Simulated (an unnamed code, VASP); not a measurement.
## One calculation of BaZr2O5, two programs

```
CELL_PARAMETERS angstrom
2.10427 -6.74787 0.00000
2.10427 6.74787 0.00000
0.00000 0.00000 4.12119
ATOMIC_POSITIONS crystal
Ba 0.50000 0.50000 0.50000
Zr 0.15708 0.84292 0.00000
Zr 0.84292 0.15708 0.00000
O 0.00000 0.00000 0.00000
O 0.13683 0.86317 0.50000
O 0.86317 0.13683 0.50000
O 0.67952 0.32048 0.00000
O 0.32048 0.67952 0.00000
```

Alike in both runs: functional PBE; k mesh 3 × 3 × 3; occupations gaussian, width 0.15 eV; no spin polarisation.

The unnamed code relaxed the structure, and its values are those at the end. VASP's run is a single point on that final structure, the one shown.

|  | VASP | unnamed code |
| --- | --- | --- |
| version | VASP 6.6.1 | unnamed code |
| potentials or method | VASP PAW PBE potentials, release 64 (Ba_sv, Zr_sv, O) | scalar-relativistic, plane waves, PAW |
| plane-wave cutoff (eV) | 520 | 420 |
| valence electrons in the cell | 64 | 64 |

VASP gave:

```
gap on the k mesh at the Fermi level (eV) : 2.97
least direct gap on the mesh (eV)         : 3.01
pressure (GPa)                            : 1.0
rms of the force components (eV/Å)        : 0.021
```

Question: Estimate the unnamed code's values.

Answer: gap on the k mesh at the Fermi level (eV): 2.99; least direct gap on the mesh (eV): 3.02; pressure (GPa): 0.1; rms of the force components (eV/Å): 0.005.

The k mesh is coarse, so the values compare programs but aren't converged. Spin-orbit coupling is off throughout.

How long it took:

- unnamed code: 36 s of wall time on 1 thread of an Arm Neoverse V2, started by `dft run input.yaml --threads 1 --pin off --max-ram 2560MiB --backend cpu --events-out ev --progress --plain --runs-dir out`.

Each time is that of a single run on a shared host, so it is rough. The unnamed code's time covers its whole relaxation, of 10 steps. The unnamed code was a development build.
